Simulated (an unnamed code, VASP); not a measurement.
# InSe in VASP and in the unnamed code

POSCAR

```
InSe
1.0
    2.0578059996      1.1880748478      8.4106659677
   -2.0578059996      1.1880748478      8.4106659677
    0.0000000000     -2.3761496956      8.4106659677
In Se
2 2
Direct
    0.0001953658      0.0001953658      0.0001953658
    0.1111271604      0.1111271604      0.1111271604
    0.6186241189      0.6186241189      0.6186241189
    0.8260533548      0.8260533548      0.8260533548
```

File INCAR.step1:

```
SYSTEM = InSe
PREC = Accurate
ENCUT = 520
ISMEAR = -1
SIGMA = 0.02
LREAL = .FALSE.
LASPH = .TRUE.
NELM = 80
NBANDS = 27
GGA = PE
ALGO = Normal
EDIFF = 1E-4
LWAVE = .TRUE.
LCHARG = .FALSE.
```

The input INCAR.step2:

```
SYSTEM = InSe
PREC = Accurate
ENCUT = 520
EDIFF = 1E-6
ISMEAR = -1
SIGMA = 0.02
LREAL = .FALSE.
LASPH = .TRUE.
NELM = 80
ALGO = Normal
ISIF = 2
LWAVE = .FALSE.
LCHARG = .FALSE.
METAGGA = R2SCAN
LMIXTAU = .TRUE.
NBANDS = 27
ISTART = 1
```

The input KPOINTS:

```
regular mesh
0
G
  8 8 8
  0 0 0
```

Input for the unnamed code:

```yaml
crystal:
  lattice:
    - [2.0578059996, 1.1880748478, 8.4106659677]
    - [-2.0578059996, 1.1880748478, 8.4106659677]
    - [0.0, -2.3761496956, 8.4106659677]
  atoms:
    - { symbol: In, position: [0.0001953658, 0.0001953658, 0.0001953658] }
    - { symbol: In, position: [0.1111271604, 0.1111271604, 0.1111271604] }
    - { symbol: Se, position: [0.6186241189, 0.6186241189, 0.6186241189] }
    - { symbol: Se, position: [0.8260533548, 0.8260533548, 0.8260533548] }
kpoints:
  mp_grid: { grid: [8, 8, 8] }
  band_path:
    path:
      - [0.0, 0.0, 0.0]
      - [-0.5, -0.5, -0.5]
      - [-0.5, -0.1793653847, -0.8206346153]
      - [-0.1793653847, 0.1793653847, -0.5]
      - [0.0, 0.0, -0.5]
      - [0.0, 0.3396826923, -0.3396826923]
      - [-0.3396826923, 0.0, -0.6603173077]
      - [-0.5, 0.0, -0.5]
    npoints: 1
hamiltonian:
  xc: r2scan
scf:
  occupations: { method: fermi_dirac, width: 0.02 }
  n_extra_bands: 5
output:
  forces: true
  stress: true
  eigenvalues: true
  write_density: true
  write_potential: true
  elf: true
  volumetric_format: npy
```

Change from the starting cell: biaxial_xy strain +2.4%.

Alike in both runs: task single point; functional r2SCAN; k mesh 8 × 8 × 8; occupations fermi-dirac, width 0.02 eV; no spin polarisation.

```csv
,VASP,unnamed code
version,VASP 6.6.1,unnamed code
potentials or method,"VASP PAW PBE potentials, release 64 (In_d, Se)","plane waves, PAW"
plane-wave cutoff (eV),520,500
valence electrons in the cell,38,58
```

|  | VASP | unnamed code | unnamed code less VASP |
| --- | --- | --- | --- |
| pressure (GPa) | -0.8 | -0.8 | 0.00 |
| traceless stress, the component that is largest in VASP (GPa) | 1.02 | 1.01 | -0.005 |
| rms of the force components (eV/Å) | 0.007 | 0.011 | +0.0045 |

VASP's potentials were made for PBE, not for r2SCAN. Atom by atom the forces differ by 0.009 eV/Å (rms over components). VASP's potentials hold 38 valence electrons a cell and the unnamed code's 58, so a difference there can come from the potentials and not from the codes.

Run times:

- unnamed code: 7.5 s of wall time on 4 threads of an AMD EPYC 9R45 (Zen 5), started by `dft run input.yaml --threads 4 --pin off --max-ram 4608MiB --backend cpu --events-out ev --progress --plain --runs-dir out`.

Each time is that of a single run on a host shared with other jobs, which can slow it. A run may also have computed things that aren't shown. The unnamed code was a development build. These times show the scale of the cost.
